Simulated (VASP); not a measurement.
# Cd3Te2 (R32) in VASP: further runs

Cd3Te2 is run at these levels: PBE; tasks: relaxation of cell and atoms, single point.

All numbers are computed with VASP 6.6.1; they aren't measurements. Logs are shortened: lines on timing, memory, paths and dates and some standing lists are left out, and cuts for length are marked.

### 1 The cell of the first run

The structure is trigonal, space group R32 (No. 155). Conventional cell: a = 7.022 Å, b = 7.022 Å, c = 8.718 Å, α = 90.00°, β = 90.00°, γ = 120.00°. Cd (site symmetry 2) has 4 Te at 2.78 Å and 4 Cd at 3.07 to 3.08 Å within 3.7 Å. Within 3.7 Å of Te (site symmetry 3) lie 6 Cd at 2.78 Å.

The cell was generated, and may not be a known phase.

### 2 Relaxation of cell and atoms, PBE

Contents of INCAR:

```
SYSTEM = Cd3Te2
PREC = Accurate
ENCUT = 500
EDIFF = 1E-7
ISMEAR = 0
SIGMA = 0.2
LREAL = .False.
LASPH = .True.
NELM = 120
ALGO = Normal
ISIF = 3
LWAVE = .False.
LCHARG = .False.
GGA = PE
IBRION = 2
NSW = 36
EDIFFG = -0.08
GGA_COMPAT = .False.
NELMIN = 4
```

Contents of KPOINTS:

```
Automatic mesh
0
Gamma
  3 3 3
  0 0 0
```

Contents of POSCAR:

```
Cd3Te2
1.0
    3.5107858800      2.0269531700      2.9060355800
   -3.5107858800      2.0269531700      2.9060355800
    0.0000000000     -4.0539063500      2.9060355800
Cd Te
3 2
Direct
    0.5000000000      0.2469999900      0.7530000100
    0.7530000100      0.5000000000      0.2469999900
    0.2469999900      0.7530000100      0.5000000000
    0.2550000000      0.2550000000      0.2550000000
    0.7450000000      0.7450000000      0.7450000000
```

Potentials or basis: VASP PAW PBE potentials, release 64 (Cd, Te).

Launch:

```sh
$ cat potpaw_PBE.64/Cd/POTCAR potpaw_PBE.64/Te/POTCAR > POTCAR
$ mpirun -np 1 vasp_std > vasp.out
```

OUTCAR:

```text
SYSTEM = Cd3Te2
   PREC = Accurate
   ENCUT = 500
   EDIFF = 1E-7
   ISMEAR = 0
   LREAL = .False.
   LASPH = .True.
   NELM = 120
   ISIF = 3
   GGA = PE
   IBRION = 2
   NSW = 36
   EDIFFG = -0.08
   NELMIN = 4

 ion  position               nearest neighbor table
   1  0.500  0.247  0.753-   5 2.78   4 2.78   5 2.78   4 2.78   3 3.07   2 3.07   3 3.08   2 3.08

   2  0.753  0.500  0.247-   4 2.78   5 2.78   4 2.78   5 2.78   3 3.07   1 3.07   3 3.08   1 3.08

   3  0.247  0.753  0.500-   4 2.78   5 2.78   5 2.78   4 2.78   2 3.07   1 3.07   1 3.08   2 3.08

   4  0.255  0.255  0.255-   3 2.78   2 2.78   1 2.78   2 2.78   3 2.78   1 2.78
   5  0.745  0.745  0.745-   3 2.78   1 2.78   2 2.78   1 2.78   3 2.78   2 2.78

  LATTYP: Found a trigonal (rhomboedric) cell.
 ALAT       =     4.9879053159
 COS(alpha) =     0.0091628531

  Lattice vectors:

 A1 = (   3.5107858800,   2.0269531700,   2.9060355800)
 A2 = (  -3.5107858800,   2.0269531700,   2.9060355800)
 A3 = (   0.0000000000,  -4.0539063500,   2.9060355800)

Analysis of symmetry for initial positions (statically):
=====================================================================
 Subroutine PRICEL returns:
 Original cell was already a primitive cell.

 Routine SETGRP: Setting up the symmetry group for a
 trigonal (rhombohedral) supercell.

 Subroutine GETGRP returns: Found  6 space group operations
 (whereof  6 operations were pure point group operations)
 out of a pool of 12 trial point group operations.

The static configuration has the point symmetry D_3 .

Analysis of symmetry for dynamics (positions and initial velocities):
=====================================================================
 Subroutine PRICEL returns:
 Original cell was already a primitive cell.

 Routine SETGRP: Setting up the symmetry group for a
 trigonal (rhombohedral) supercell.

 Subroutine GETGRP returns: Found  6 space group operations
 (whereof  6 operations were pure point group operations)
 out of a pool of 12 trial point group operations.

The dynamic configuration has the point symmetry D_3 .

 Subroutine INISYM returns: Found  6 space group operations
 (whereof  6 operations are pure point group operations),
 and found     1 'primitive' translations

----------------------------------------------------------------------------------------

                                     Primitive cell

  volume of cell :     124.0796

  direct lattice vectors                    reciprocal lattice vectors
     3.510785880  2.026953170  2.906035580     0.142418255  0.082225218  0.114703803
    -3.510785880  2.026953170  2.906035580    -0.142418255  0.082225218  0.114703803
     0.000000000 -4.053906350  2.906035580     0.000000000 -0.164450436  0.114703803

  length of vectors
     4.987905316  4.987905316  4.987905321     0.200501642  0.200501642  0.200501642

  position of ions in fractional coordinates (direct lattice)
     0.500000000  0.246999990  0.753000010
     0.753000010  0.500000000  0.246999990
     0.246999990  0.753000010  0.500000000
     0.255000000  0.255000000  0.255000000
     0.745000000  0.745000000  0.745000000

  ion indices of the primitive-cell ions
   primitive index   ion index
                 1           1
                 2           2
                 3           3
                 4           4
                 5           5

----------------------------------------------------------------------------------------

 KPOINTS: Automatic mesh

Automatic generation of k-mesh.
 Grid dimensions read from file:
 generate k-points for:    3    3    3

 Generating k-lattice:

  Cartesian coordinates                     Fractional coordinates (reciprocal lattice)
     0.047472752  0.027408406  0.038234601     0.333333333  0.000000000  0.000000000
    -0.047472752  0.027408406  0.038234601     0.000000000  0.333333333  0.000000000
     0.000000000 -0.054816812  0.038234601     0.000000000  0.000000000  0.333333333

  Length of vectors
     0.066833881  0.066833881  0.066833881

  Shift w.r.t. Gamma in fractional coordinates (k-lattice)
     0.000000000  0.000000000  0.000000000

 Subroutine IBZKPT returns following result:
 ===========================================

 Found      6 irreducible k-points:

 Following reciprocal coordinates:
            Coordinates               Weight
  0.000000  0.000000  0.000000      1.000000
  0.333333  0.000000  0.000000      6.000000
  0.333333  0.333333  0.000000      6.000000
 -0.333333  0.333333  0.000000      6.000000
  0.333333  0.333333  0.333333      2.000000
 -0.333333  0.333333  0.333333      6.000000
   k-points           NKPTS =      6   k-points in BZ     NKDIM =      6   number of bands    NBANDS=     28
   number of dos      NEDOS =    301   number of ions     NIONS =      5
   total plane-waves  NPLWV =  46656
   dimension x,y,z NGX =    36 NGY =   36 NGZ =   36
   dimension x,y,z NGXF=    72 NGYF=   72 NGZF=   72
   ions per type =               3   2
   NGX,Y,Z   is equivalent  to a cutoff of  12.00, 12.00, 12.00 a.u.
   NGXF,Y,Z  is equivalent  to a cutoff of  24.00, 24.00, 24.00 a.u.
 SYSTEM =  Cd3Te2
   PREC   = accura    normal or accurate (medium, high low for compatibility)
   ISTART =      0    job   : 0-new  1-cont  2-samecut
   ICHARG =      2    charge: 1-file 2-atom 10-const
   ISPIN  =      1    spin polarized calculation?
   LNONCOLLINEAR =      F non collinear calculations
   LSORBIT =      F    spin-orbit coupling
   LASPH  =      T    aspherical Exc in radial PAW
   ENCUT  =  500.0 eV  36.75 Ry    6.06 a.u.   9.09  9.09  9.09*2*pi/ulx,y,z
   NELM   =    120;   NELMIN=  4; NELMDL= -5     # of ELM steps
   EDIFF  = 0.1E-06   stopping-criterion for ELM
   LREAL  =      F    real-space projection
   EDIFFG = -.8E-01   stopping-criterion for IOM
   NSW    =     36    number of steps for IOM
   IBRION =      2    ionic relax: 0-MD 1-quasi-New 2-CG
   NFREE  =      1    steps in history (QN), initial steepest desc. (CG)
   ISIF   =      3    stress and relaxation
   ISYM   =      2    0-nonsym 1-usesym 2-fastsym
   POTIM  = 0.5000    time-step for ionic-motion
   TEBEG  =    0.0;   TEEND  =   0.0 temperature during run
   PSTRESS=    0.0 pullay stress
   NELECT =      48.0000    total number of electrons
   NUPDOWN=      -1.0000    fix difference up-down
   EMIN   =  10.00;   EMAX   =-10.00  energy-range for DOS
   EFERMI =   0.00;   METHOD = LEGACY
   ISMEAR =     0;   SIGMA  =   0.20  broadening in eV -4-tet -1-fermi 0-gaus
   EFERMI_NEDOS =   21; number of points for ismear=-14 and -15
   IALGO  =     38    algorithm
   IMIX   =      4    mixing-type and parameters
     AMIX     =   0.40;   BMIX     =  1.00
     AMIX_MAG =   1.60;   BMIX_MAG =  1.00
  volume/ion in A,a.u.               =      24.82       167.47
  Fermi-wavevector in a.u.,A,eV,Ry     =   1.192857  2.254173 19.359846  1.422909
  Thomas-Fermi vector in A             =   2.328886
   LORBIT       =      0    0 simple, 1 ext, 2 COOP (PROOUT), +10 PAW based schemes
   GGA     = PE    functional components
   LHFCALC =     F    Hartree Fock is set to
   AEXX    =    0.0000 exact exchange contribution
   IVDW    =     0    specifies the selected vdW correction
   LEPSILON=     F    determine dielectric tensor
   LRPA    =     F    only Hartree local field effects (RPA)
 conjugate gradient relaxation of ions
 non-spin polarized calculation
 Gauss-broadening in eV      SIGMA  =   0.20
  energy-cutoff  :      500.00
  volume of cell :      124.08
 maximum number of plane-waves:      3163
   NGX = 19   NGY = 19   NGZ = 19

--------------------------------------- Ionic step        1  -------------------------------------------

 number of electron      48.0000008 magnetization

 Free energy of the ion-electron system (eV)
  ---------------------------------------------------
  ext. energy  EPLUGINS =         0.00000000
  ---------------------------------------------------
  free energy    TOTEN  =        -7.21018349 eV

  energy without entropy =       -7.18138190  energy(sigma->0) =       -7.19578270

 E-fermi :   5.9994     XC(G=0): -10.1970

 val. band max:        5.8471895161   @ k =  -0.3333   0.3333   0.0000
 cond. band min:       6.1526443880   @ k =   0.3333   0.3333   0.0000
 fundamental gap:      0.3054548719
 Fermi energy:         5.9993930497

 k-point     1 :       0.0000    0.0000    0.0000
  band No.  band energies     occupation
      1      -8.1897      2.00000
      2      -7.3378      2.00000
      3      -4.5617      2.00000
      4      -4.4395      2.00000
      5      -4.4395      2.00000
      6      -4.3213      2.00000
[... 20 lines left out ...]
     27       9.1790      0.00000
     28       9.1790      0.00000
[... 331 lines left out ...]
 POSITION                                       TOTAL-FORCE (eV/Angst)
 -----------------------------------------------------------------------------------
      0.98152     -1.70005      4.76346        -0.006001      0.010394     -0.000000
      0.98152      1.70005      4.76346        -0.006001     -0.010394      0.000000
     -1.96305     -0.00000      4.76346         0.012002     -0.000000      0.000000
     -0.00000     -0.00000      2.36076         0.000000     -0.000000      0.066245
     -0.00000     -0.00000      7.16615         0.000000      0.000000     -0.066245
 -----------------------------------------------------------------------------------
    total drift:                                0.000000      0.000000     -0.000000

  FREE ENERGIE OF THE ION-ELECTRON SYSTEM (eV)
  ---------------------------------------------------
  free  energy   TOTEN  =        -9.0075244263 eV

  energy  without entropy=       -8.9544392198  energy(sigma->0) =       -8.98098182

--------------------------------------- Ionic step        6  -------------------------------------------

 number of electron      48.0000003 magnetization

 Free energy of the ion-electron system (eV)
  ---------------------------------------------------
  ext. energy  EPLUGINS =         0.00000000
  ---------------------------------------------------
  free energy    TOTEN  =        -9.01166819 eV

  energy without entropy =       -8.95907791  energy(sigma->0) =       -8.98537305

 E-fermi :   3.1780     XC(G=0):  -8.9179

 val. band max:        3.0737333135   @ k =  -0.3333   0.3333   0.0000
 cond. band min:       3.2429186024   @ k =   0.3333   0.0000   0.0000
 fundamental gap:      0.1691852889
 Fermi energy:         3.1780091484

 k-point     1 :       0.0000    0.0000    0.0000
  band No.  band energies     occupation
      1      -8.9497      2.00000
      2      -8.4797      2.00000
      3      -6.0478      2.00000
      4      -5.9484      2.00000
      5      -5.9484      2.00000
      6      -5.9055      2.00000
[... 20 lines left out ...]
     27       6.4468      0.00000
     28       6.4468      0.00000
[... 166 lines left out ...]
 VOLUME and BASIS-vectors are now :
 -----------------------------------------------------------------------------
  energy-cutoff  :      500.00
  volume of cell :      162.88
      direct lattice vectors                 reciprocal lattice vectors
     3.864496820  2.231168276  3.148471103     0.129382950  0.074699281  0.105871492
    -3.864496820  2.231168276  3.148471103    -0.129382950  0.074699281  0.105871492
    -0.000000000 -4.462336564  3.148471103     0.000000000 -0.149398562  0.105871492

 POSITION                                       TOTAL-FORCE (eV/Angst)
 -----------------------------------------------------------------------------------
      0.98643     -1.70854      4.72271         0.019802     -0.034298      0.000000
      0.98643      1.70854      4.72271         0.019802      0.034298     -0.000000
     -1.97285     -0.00000      4.72271        -0.039604     -0.000000     -0.000000
     -0.00000     -0.00000      2.34800         0.000000      0.000000     -0.027071
     -0.00000     -0.00000      7.09742         0.000000     -0.000000      0.027071
 -----------------------------------------------------------------------------------
    total drift:                                0.000000      0.000000      0.000000

  FREE ENERGIE OF THE ION-ELECTRON SYSTEM (eV)
  ---------------------------------------------------
  free  energy   TOTEN  =        -9.0116681884 eV

  energy  without entropy=       -8.9590779148  energy(sigma->0) =       -8.98537305

 reached required accuracy - stopping structural energy minimisation
```

Run time: 2.2 min. Hardware: 1 thread of Intel Xeon (Emerald Rapids), shared host; peak memory 0.21 GiB.

Results:

```yaml
Free_energy: -9.0117 eV
Relaxed_volume: 32.58 Å³/atom
Relaxed_cell: a = 5.461 Å, b = 5.461 Å, c = 5.461 Å, α = 90.08°, β = 90.08°, γ = 90.08°
Space_group_after_relaxing_to_0.1_Å: R32 (No. 155)
Energy_gained_by_relaxing: 360.3 meV/atom
Ionic_steps: 6
Pressure_after_relaxing: -0.1 GPa
Largest_force_after_relaxing: 0.040 eV/Å
Band_gap_on_the_k_mesh: zero (bands 24 and 25 overlap by 2.10 eV)
```

Forces on the atoms (eV/Å):
```
Cd   0.020 -0.034  0.000
Cd   0.020  0.034  0.000
Cd  -0.040  0.000  0.000
Te   0.000  0.000 -0.027
Te   0.000  0.000  0.027
```

Step by step:
```tsv
step	energy change (eV)	largest force (eV/Å)	pressure (GPa)	volume (Å³)
1	0.0000	1.9923	18.75	124.08
2	-1.5092	0.5248	-3.22	183.88
3	-1.7886	0.0991	0.29	160.53
4	-1.7891	0.1282	0.05	161.64
5	-1.7973	0.0662	-0.04	162.16
6	-1.8015	0.0396	-0.14	162.88
```

Final structure:
```cif
data_structure
_symmetry_space_group_name_H-M 'P 1'
_symmetry_Int_Tables_number 1
_cell_length_a 5.4613
_cell_length_b 5.4613
_cell_length_c 5.4613
_cell_angle_alpha 90.083
_cell_angle_beta 90.083
_cell_angle_gamma 90.083
_cell_volume 162.88
loop_
_atom_site_label
_atom_site_type_symbol
_atom_site_fract_x
_atom_site_fract_y
_atom_site_fract_z
_atom_site_occupancy
Cd1 Cd 0.50000 0.24475 0.75525 1
Cd2 Cd 0.75525 0.50000 0.24475 1
Cd3 Cd 0.24475 0.75525 0.50000 1
Te1 Te 0.24859 0.24859 0.24859 1
Te2 Te 0.75141 0.75141 0.75141 1
```

Caveat: the k points lie up to 0.38 Å⁻¹ apart in the final cell, too coarse for converged energies and pressures of a metal; the volume moved by over 15 % at a fixed basis, so the end points are rough; spin-orbit coupling is left out, which moves the levels of the heavy elements; the relaxation stopped at a loose force limit of 0.08 eV/Å, so its end isn't a converged minimum.

### 3 Single point, PBE

This run uses another cell than the first one, of 32.10 Å³/atom.

Contents of INCAR:

```
SYSTEM = Cd3Te2
ALGO = Normal
EDIFF = 1E-6
ENCUT = 500
GGA = PE
GGA_COMPAT = .FALSE.
ISIF = 2
ISMEAR = 0
LASPH = .TRUE.
LCHARG = .FALSE.
LREAL = .FALSE.
LWAVE = .FALSE.
NBANDS = 32
NELM = 120
PREC = Accurate
SIGMA = 0.2
```

Contents of KPOINTS:

```
k-points
0
G
  3 3 3
  0 0 0
```

Contents of POSCAR:

```
Cd3Te2
1.0
    3.8450245596      2.2199259627      3.1339853632
   -3.8450245596      2.2199259627      3.1339853632
    0.0000000000     -4.4398519309      3.1339853594
Cd Te
3 2
Direct
    0.5000000000      0.2423014391      0.7576985609
    0.7576985609      0.5000000000      0.2423014391
    0.2423014391      0.7576985609      0.5000000000
    0.2474107333      0.2474107333      0.2474107333
    0.7525892667      0.7525892667      0.7525892667
```

Potentials or basis: VASP PAW PBE potentials, release 64 (Cd, Te).

Launch:

```sh
$ cat potpaw_PBE.64/Cd/POTCAR potpaw_PBE.64/Te/POTCAR > POTCAR
$ mpirun -np 1 vasp_std > vasp.out
```

Run time: 31 s. Hardware: 1 thread of Intel Xeon 8481C, shared host; peak memory 0.25 GiB.

It converged, with:

* Free energy: -9.0384 eV
* Pressure: 0.6 GPa
* Largest force: 0.038 eV/Å
* Band gap on the k mesh: zero (bands 24 and 25 overlap by 2.09 eV)

Forces on the atoms (eV/Å):
```
Cd  -0.019  0.033  0.000
Cd  -0.019 -0.033  0.000
Cd   0.038  0.000  0.000
Te   0.000  0.000  0.027
Te   0.000  0.000 -0.027
```

Stress tensor (GPa, compression positive):
```
0.71 0.00 0.00
0.00 0.71 0.00
0.00 0.00 0.23
```

Levels at points of the mesh, in eV from the Fermi level:
| k point | band 21 | band 22 | band 23 | band 24 | band 25 | band 26 | band 27 | band 28 |
| --- | --- | --- | --- | --- | --- | --- | --- | --- |
| (0.00, 0.00, 0.00) | -1.98 | -1.83 | -1.83 | -1.73 | -1.09 | -1.09 | 3.27 | 3.27 |

Caveat: the k points lie up to 0.39 Å⁻¹ apart, too coarse for converged energies and pressures of a metal; spin-orbit coupling is left out, which moves the levels of the heavy elements.

The gap in the log of VASP goes by the Fermi energy; the results here count the filled bands.